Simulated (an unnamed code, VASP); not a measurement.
One calculation of Ti, two programs

```xyz
2
Lattice="2.8670 0.0000 0.0000 -1.4335 2.4829 0.0000 0.0000 0.0000 4.5199" Properties=species:S:1:pos:R:3 pbc="T T T"
Ti    0.0000    1.6553    1.1300
Ti    1.4335    0.8276    3.3899
```

Alike in both runs: task relaxation of cell and atoms; functional LDA; k mesh 18 × 18 × 10; occupations gaussian, width 0.1 eV; no spin polarisation.

```csv
,VASP,unnamed code
version,VASP 6.6.1,unnamed code
potentials or method,"VASP PAW LDA potentials, release 64 (Ti_sv), cutoff 600 eV","scalar-relativistic, plane waves, PAW"
valence electrons in the cell,24,24
```

|  | VASP | unnamed code | unnamed code less VASP |
| --- | --- | --- | --- |
| gap on the k mesh at the Fermi level, each at its own relaxed structure (eV) | none | none | - |
| relaxed volume (Å³/atom) | 16.08 | 16.11 | +0.027 |
| relaxed cell length with the largest relative difference (Å) | 4.532 | 4.535 | +0.0028 |

LDA's correlation is that of Perdew and Zunger in VASP and of Perdew and Wang (1992) in the unnamed code. A gap of «none» marks a metal or a gap that the smearing closes.

Time and hardware:

- unnamed code: 24 s of wall time on 2 threads of an Intel Xeon at 2.6 GHz (Ice Lake), started by `dft run input.yaml --threads 2 --pin off --max-ram 6144MiB --backend cpu --events-out ev --progress --plain --runs-dir out`.

Each run was timed once on a host shared with other jobs, which can slow it. The unnamed code's time covers its whole relaxation, of 5 steps. The unnamed code was a development build.
